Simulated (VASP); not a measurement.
# SnO2 in VASP: a series of runs

Aim: see how the results for SnO2 move with the level of theory and the settings. Levels: PBEsol, PBE, r2SCAN. Tasks: single point.

Program: VASP 6.6.1. These are calculated values, not measurements. Logs are shortened: lines on timing, memory, paths and dates and some standing lists are left out, and cuts for length are marked.

### Step 1. The cell of the first run

The cell holds a slab with vacuum, 3 atoms: a = 3.065 Å, b = 3.065 Å, c = 28.886 Å, α = 90.00°, β = 90.00°, γ = 120.00°.

### Step 2. Single point, PBEsol

INCAR reads:

```
SYSTEM = SnO2
PREC = Accurate
ENCUT = 520
EDIFF = 1E-7
ISMEAR = -1
SIGMA = 0.02
LREAL = .False.
LASPH = .True.
NELM = 100
ALGO = Normal
ISIF = 2
LWAVE = .False.
LCHARG = .False.
LDIPOL = .True.
IDIPOL = 3
DIPOL = 0.5 0.5 0.312
GGA = PS
NBANDS = 20
```

KPOINTS reads:

```
regular mesh
0
Gamma
  12 12 1
  0 0 0
```

POSCAR reads:

```
SnO2
1.0
    3.0646502427      0.0000000000      0.0000000000
   -1.5323251213      2.6540649639      0.0000000000
    0.0000000000      0.0000000000     28.8864204808
Sn O
1 2
Direct
    0.3333333333      0.6666666667      0.3115650832
    0.6666666667      0.3333333333      0.3538397483
    0.6666666667      0.3333333333      0.2692904181
```

Potentials or basis: VASP PAW PBE potentials, release 64 (Sn_d, O).

Command:

```sh
$ cat potpaw_PBE.64/Sn_d/POTCAR potpaw_PBE.64/O/POTCAR > POTCAR
$ mpirun -np 1 vasp_std > vasp.out
```

OUTCAR:

```text
SYSTEM = SnO2
   PREC = Accurate
   ENCUT = 520
   EDIFF = 1E-7
   ISMEAR = -1
   LREAL = .False.
   LASPH = .True.
   NELM = 100
   ISIF = 2
   GGA = PS

 ion  position               nearest neighbor table
   1  0.333  0.667  0.312-   2 2.15   3 2.15   2 2.15   3 2.15   2 2.15   3 2.15
   2  0.667  0.333  0.354-   1 2.15   1 2.15   1 2.15
   3  0.667  0.333  0.269-   1 2.15   1 2.15   1 2.15

  LATTYP: Found a hexagonal cell.
 ALAT       =     3.0646502427
 C/A-ratio  =     9.4256826043

  Lattice vectors:

 A1 = (   3.0646502427,   0.0000000000,   0.0000000000)
 A2 = (  -1.5323251213,   2.6540649639,   0.0000000000)
 A3 = (   0.0000000000,   0.0000000000,  28.8864204808)

Analysis of symmetry for initial positions (statically):
=====================================================================
 Subroutine PRICEL returns:
 Original cell was already a primitive cell.

 Routine SETGRP: Setting up the symmetry group for a
 hexagonal supercell.

 Subroutine GETGRP returns: Found 12 space group operations
 (whereof  6 operations were pure point group operations)
 out of a pool of 24 trial point group operations.

The static configuration has the point symmetry C_3v.
 The point group associated with its full space group is D_3h.

Analysis of symmetry for dynamics (positions and initial velocities):
=====================================================================
 Subroutine PRICEL returns:
 Original cell was already a primitive cell.

 Routine SETGRP: Setting up the symmetry group for a
 hexagonal supercell.

 Subroutine GETGRP returns: Found 12 space group operations
 (whereof  6 operations were pure point group operations)
 out of a pool of 24 trial point group operations.

The dynamic configuration has the point symmetry C_3v.
 The point group associated with its full space group is D_3h.

 Subroutine INISYM returns: Found 12 space group operations
 (whereof  6 operations are pure point group operations),
 and found     1 'primitive' translations

----------------------------------------------------------------------------------------

                                     Primitive cell

  volume of cell :     234.9558

  direct lattice vectors                    reciprocal lattice vectors
     3.064650243  0.000000000  0.000000000     0.326301509  0.188390264  0.000000000
    -1.532325121  2.654064964  0.000000000     0.000000000  0.376780529  0.000000000
[... 85 lines left out ...]
   IBRION =     -1    ionic relax: 0-MD 1-quasi-New 2-CG
   NFREE  =      0    steps in history (QN), initial steepest desc. (CG)
   ISIF   =      2    stress and relaxation
   ISYM   =      2    0-nonsym 1-usesym 2-fastsym
   POTIM  = 0.5000    time-step for ionic-motion
   TEBEG  =    0.0;   TEEND  =   0.0 temperature during run
   PSTRESS=    0.0 pullay stress
   NELECT =      26.0000    total number of electrons
   NUPDOWN=      -1.0000    fix difference up-down
   EMIN   =  10.00;   EMAX   =-10.00  energy-range for DOS
   EFERMI =   0.00;   METHOD = LEGACY
   ISMEAR =    -1;   SIGMA  =   0.02  broadening in eV -4-tet -1-fermi 0-gaus
   EFERMI_NEDOS =   21; number of points for ismear=-14 and -15
   IALGO  =     38    algorithm
   IMIX   =      4    mixing-type and parameters
     AMIX     =   0.40;   BMIX     =  1.00
     AMIX_MAG =   1.60;   BMIX_MAG =  1.00
  volume/ion in A,a.u.               =      78.32       528.52
  Fermi-wavevector in a.u.,A,eV,Ry     =   0.785966  1.485261  8.404902  0.617743
  Thomas-Fermi vector in A             =   1.890409
   LORBIT       =      0    0 simple, 1 ext, 2 COOP (PROOUT), +10 PAW based schemes
   GGA     = PS    functional components
   LHFCALC =     F    Hartree Fock is set to
   AEXX    =    0.0000 exact exchange contribution
   IVDW    =     0    specifies the selected vdW correction
   LEPSILON=     F    determine dielectric tensor
   LRPA    =     F    only Hartree local field effects (RPA)
 non-spin polarized calculation
  energy-cutoff  :      520.00
  volume of cell :      234.96
 maximum number of plane-waves:      6350
 NGX is ok and might be reduce to    24
   NGX = 11   NGY = 11   NGZ =107

 dipolmoment           0.000000      0.000000      0.000000 electrons x Angstroem

 number of electron      25.9999994 magnetization

 dipolmoment           0.000000      0.000000     -0.000002 electrons x Angstroem

 Free energy of the ion-electron system (eV)
  ---------------------------------------------------
  ext. energy  EPLUGINS =         0.00000000
  ---------------------------------------------------
  free energy    TOTEN  =       -17.82090500 eV

  energy without entropy =      -17.82090500  energy(sigma->0) =      -17.82090500

 E-fermi :  -5.9342     XC(G=0):  -2.1352

 val. band max:       -6.2842530054   @ k =   0.3333   0.3333   0.0000
 cond. band min:      -5.6271804184   @ k =   0.0000   0.0000   0.0000
 fundamental gap:      0.6570725869
 Fermi energy:        -5.9341744865

 k-point     1 :       0.0000    0.0000    0.0000
  band No.  band energies     occupation
      1     -26.9267      2.00000
      2     -26.9267      2.00000
      3     -26.8819      2.00000
      4     -26.5742      2.00000
      5     -26.5742      2.00000
      6     -24.9290      2.00000
[... 426 lines left out ...]
     19       6.9262      0.00000
     20       7.4323      0.00000

------------------------ aborting loop because EDIFF is reached ----------------------------------------

 vacuum level on the upper side and lower side of the slab       (xc-potential included)        -0.120        -0.120

  FORCE on cell =-STRESS in cart. coord.  units (eV):
  Direction    XX          YY          ZZ          XY          YZ          ZX
  --------------------------------------------------------------------------------------
  -------------------------------------------------------------------------------------
  Total        0.1802941      0.1802941      0.1161720      0.0000000      0.0000000      0.0000000
  in kB        1.2294358      1.2294358      0.7921836      0.0000000      0.0000000      0.0000000
  external PRESSURE =       1.0836850 kB  Pullay stress =       0.0000000 kB

 VOLUME and BASIS-vectors are now :
 -----------------------------------------------------------------------------
  energy-cutoff  :      520.00
  volume of cell :      234.96
      direct lattice vectors                 reciprocal lattice vectors
     3.064650243  0.000000000  0.000000000     0.326301509  0.188390264  0.000000000
    -1.532325121  2.654064964  0.000000000     0.000000000  0.376780529  0.000000000
     0.000000000  0.000000000 28.886420481     0.000000000  0.000000000  0.034618343

 POSITION                                       TOTAL-FORCE (eV/Angst)
 -----------------------------------------------------------------------------------
     -0.00000      1.76938      9.00000         0.000000      0.000000     -0.000000
      1.53233      0.88469     10.22116        -0.000000      0.000000      0.071773
      1.53233      0.88469      7.77884        -0.000000     -0.000000     -0.071773
 -----------------------------------------------------------------------------------
    total drift:                               -0.000001      0.000000     -0.000052

  FREE ENERGIE OF THE ION-ELECTRON SYSTEM (eV)
  ---------------------------------------------------
  free  energy   TOTEN  =       -17.8209050035 eV

  energy  without entropy=      -17.8209050014  energy(sigma->0) =      -17.82090500

 vacuum level on the upper side and lower side of the slab         2.122         2.121
```

stdout:

```text
POSCAR found type information on POSCAR SnO
 POSCAR found :  2 types and       3 ions
 scaLAPACK will be used
 -----------------------------------------------------------------------------
|                                                                             |
|                                                                             |
|     You enforced a specific xc type in the INCAR file but a different       |
|     I HOPE YOU KNOW WHAT YOU ARE DOING!                                     |
|                                                                             |
 -----------------------------------------------------------------------------

 LDA part: xc-table for (Slater+PW92), standard interpolation
 POSCAR, INCAR and KPOINTS ok, starting setup
 FFT: planning ... GRIDC
 FFT: planning ... GRID_SOFT
 FFT: planning ... GRID
 WAVECAR not read
 entering main loop
```

It took 87 s on 1 thread of AMD EPYC 9R45 (Zen 5), shared host; peak memory 0.34 GiB.

Results:

```yaml
Free_energy: -17.8209 eV
Largest_force: 0.072 eV/Å
Band_gap_on_the_k_mesh: 0.66 eV, indirect (least direct gap 1.38 eV)
```

Forces on the atoms (eV/Å):
```
Sn   0.000  0.000  0.000
O    0.000  0.000  0.072
O    0.000  0.000 -0.072
```

Caveat: the PAW data sets were made with another functional, which shifts forces and pressure a little; spin-orbit coupling is left out, which moves the levels of the heavy elements.

### Step 3. Single point, PBE

This run uses another cell than the first one, of 80.23 Å³/atom, 1.024 times its volume.

INCAR reads:

```
SYSTEM = SnO2
ALGO = Normal
DIPOL = 0.5 0.5 0.312
EDIFF = 1E-7
ENCUT = 520
GGA = PE
IDIPOL = 3
ISIF = 2
ISMEAR = -1
LASPH = .True.
LCHARG = .True.
LDIPOL = .True.
LELF = .True.
LREAL = .False.
LVACPOTAV = .True.
LVHAR = .True.
LWAVE = .False.
NBANDS = 20
NELM = 60
PREC = Accurate
SIGMA = 0.02
```

KPOINTS reads:

```
k-points
0
Gamma
  12 12 1
  0 0 0
```

POSCAR reads:

```
SnO2
1.0
    3.1018977834      0.0000000000      0.0000000000
   -1.5509488917      2.6863222804      0.0000000000
    0.0000000000      0.0000000000     28.8864204808
Sn O
1 2
Direct
    0.3333333333      0.6666666667      0.3115650832
    0.6666666667      0.3333333333      0.3541587303
    0.6666666667      0.3333333333      0.2689714361
```

Potentials or basis: VASP PAW PBE potentials, release 64 (Sn_d, O).

Command:

```sh
$ cat potpaw_PBE.64/Sn_d/POTCAR potpaw_PBE.64/O/POTCAR > POTCAR
$ mpirun -np 1 vasp_std > vasp.out
```

It took 1.7 min on 1 thread of AMD EPYC 9R45 (Zen 5), shared host; peak memory 0.34 GiB.

It converged, with:

* Free energy: -16.7284 eV
* Largest force: 0.068 eV/Å
* Band gap on the k mesh: 0.62 eV, indirect (least direct gap 1.29 eV)
* Ionisation potential of the upper face: 8.46 eV

Forces on the atoms (eV/Å):
```
Sn   0.000  0.000  0.000
O    0.000  0.000  0.068
O    0.000  0.000 -0.068
```

Levels at points of the mesh, in eV from the valence-band top:
```tsv
k point	band 9	band 10	band 11	band 12	band 13	band 14	band 15	band 16	band 17	band 18
(0.00, 0.00, 0.00)	-1.38	-1.38	-0.83	-0.83	-0.67	0.62	5.67	8.12	8.35	8.54
(0.50, 0.00, 0.00)	-3.64	-3.47	-2.67	-1.00	-0.06	3.71	4.40	9.37	10.50	12.24
```

Caveat: spin-orbit coupling is left out, which moves the levels of the heavy elements.

### Step 4. Single point, r2SCAN

POSCAR reads:

```
SnO2
1.0
    3.0621037128      0.0000000000      0.0000000000
   -1.5310518564      2.6518596043      0.0000000000
    0.0000000000      0.0000000000     28.8864204808
Sn O
1 2
Direct
    0.3333333333      0.6666666667      0.3115650832
    0.6666666667      0.3333333333      0.3533665693
    0.6666666667      0.3333333333      0.2697635971
```

INCAR.step1 reads:

```
PREC = Accurate
ENCUT = 520
ISMEAR = -1
SIGMA = 0.02
LREAL = F
LASPH = T
NELM = 60
LDIPOL = T
IDIPOL = 3
DIPOL = 0.5 0.5 0.312
NBANDS = 20
GGA = PE
ALGO = Normal
EDIFF = 1E-4
LWAVE = T
LCHARG = F
```

INCAR.step2 reads:

```
PREC = Accurate
ENCUT = 520
EDIFF = 1E-6
ISMEAR = -1
SIGMA = 0.02
LREAL = F
LASPH = T
NELM = 60
ALGO = Normal
ISIF = 2
LWAVE = F
LCHARG = T
LDIPOL = T
IDIPOL = 3
DIPOL = 0.5 0.5 0.312
METAGGA = R2SCAN
LMIXTAU = T
LELF = T
LVHAR = T
LVACPOTAV = T
NBANDS = 20
ISTART = 1
```

KPOINTS reads:

```
regular mesh
0
Gamma
  12 12 1
```

Command:

```sh
$ cat potpaw_PBE.64/Sn_d/POTCAR potpaw_PBE.64/O/POTCAR > POTCAR
$ cp INCAR.step1 INCAR
$ mpirun -np 1 vasp_std > vasp.out
$ cp INCAR.step2 INCAR
$ mpirun -np 1 vasp_std > vasp.out
```

It took 5.7 min on 1 thread of AMD EPYC 9R45 (Zen 5), shared host; peak memory 0.38 GiB.

The run converged. Its results:

* Free energy: -39.9109 eV
* Largest force: 0.113 eV/Å
* Band gap on the k mesh: 1.02 eV, indirect (least direct gap 1.75 eV)
* Ionisation potential of the upper face: 8.86 eV

Forces on the atoms (eV/Å):
```
Sn   0.000  0.000  0.000
O    0.000  0.000  0.113
O    0.000  0.000 -0.113
```

Levels at points of the mesh, in eV from the valence-band top:
| k point | band 11 | band 12 | band 13 | band 14 | band 15 | band 16 |
| --- | --- | --- | --- | --- | --- | --- |
| (0.00, 0.00, 0.00) | -0.89 | -0.89 | -0.73 | 1.02 | 6.65 | 8.83 |
| (0.50, 0.00, 0.00) | -2.89 | -1.06 | -0.07 | 4.59 | 5.16 | 10.49 |

Caveat: the PAW data sets were made with another functional, which shifts forces and pressure a little; spin-orbit coupling is left out, which moves the levels of the heavy elements.

### Step 5. Single point, r2SCAN

POSCAR is that of step 4.

INCAR.step1 reads:

```
SYSTEM = SnO2
ALGO = Normal ; DIPOL = 0.5 0.5 0.312
EDIFF = 1E-4 ; ENCUT = 520
GGA = PE ; IDIPOL = 3
ISMEAR = 0 ; LASPH = .True.
LCHARG = .False. ; LDIPOL = .True.
LREAL = .False. ; LWAVE = .True.
NBANDS = 20 ; NELM = 60
PREC = Accurate ; SIGMA = 0.01
```

INCAR.step2 reads:

```
SYSTEM = SnO2
ALGO = Normal ; DIPOL = 0.5 0.5 0.312
EDIFF = 1E-7 ; ENCUT = 520
IDIPOL = 3 ; ISIF = 2
ISMEAR = 0 ; ISTART = 1
LASPH = .True. ; LCHARG = .False.
LDIPOL = .True. ; LMIXTAU = .True.
LREAL = .False. ; LWAVE = .False.
METAGGA = R2SCAN ; NBANDS = 20
NELM = 60 ; PREC = Accurate
SIGMA = 0.01
```

KPOINTS reads:

```
k-points
0
Gamma
  12 12 1
  0 0 0
```

Command:

```sh
$ cat potpaw_PBE.64/Sn_d/POTCAR potpaw_PBE.64/O/POTCAR > POTCAR
$ cp INCAR.step1 INCAR
$ mpirun -np 1 vasp_std > vasp.out
$ cp INCAR.step2 INCAR
$ mpirun -np 1 vasp_std > vasp.out
```

Wall time 7.2 min (1 thread of AMD EPYC 9R45 (Zen 5), shared host); peak memory 0.39 GiB.

It converged, with:

```yaml
Free_energy: -39.9109 eV
Largest_force: 0.113 eV/Å
Band_gap_on_the_k_mesh: 1.02 eV, indirect (least direct gap 1.75 eV)
```

Forces in eV/Å, atoms in the order of the input:
```
Sn   0.000  0.000  0.000
O    0.000  0.000  0.113
O    0.000  0.000 -0.113
```

Levels at points of the mesh, in eV from the valence-band top:
```
           k point  band 9  band 10  band 11  band 12  band 13  band 14  band 15  band 16  band 17  band 18
(0.00, 0.00, 0.00)   -1.49    -1.49    -0.89    -0.89    -0.73     1.02     6.65     8.84     9.00     9.10
(0.50, 0.00, 0.00)   -3.87    -3.62    -2.89    -1.06    -0.07     4.59     5.16    10.49    11.80    13.31
```

Caveat: the PAW data sets were made with another functional, which shifts forces and pressure a little; spin-orbit coupling is left out, which moves the levels of the heavy elements.

### Step 6. Overview

| level | cell | smearing | gap on the mesh (eV) | largest force (eV/Å) |
| --- | --- | --- | --- | --- |
| PBEsol | a = 3.065, b = 3.065, c = 28.886 Å, angles 90.0, 90.0, 120.0°, 3 atoms | fermi-dirac 0.02 eV | 0.66 | 0.07 |
| PBE | a = 3.102, b = 3.102, c = 28.886 Å, angles 90.0, 90.0, 120.0°, 3 atoms | fermi-dirac 0.02 eV | 0.62 | 0.07 |
| r2SCAN | a = 3.062, b = 3.062, c = 28.886 Å, angles 90.0, 90.0, 120.0°, 3 atoms | fermi-dirac 0.02 eV | 1.02 | 0.11 |
| r2SCAN | a = 3.062, b = 3.062, c = 28.886 Å, angles 90.0, 90.0, 120.0°, 3 atoms | gaussian 0.01 eV | 1.02 | 0.11 |

Alike in all rows: task single point; potentials or basis VASP PAW PBE potentials, release 64 (Sn_d, O); no spin polarisation; k mesh 12 × 12 × 1; cutoff (eV) 520.

Caveats: spin-orbit coupling is left out, which moves the levels of the heavy elements; the PAW data sets were made with another functional, which shifts forces and pressure a little (some runs).

Absolute energies hang on the potentials; compare differences alone.
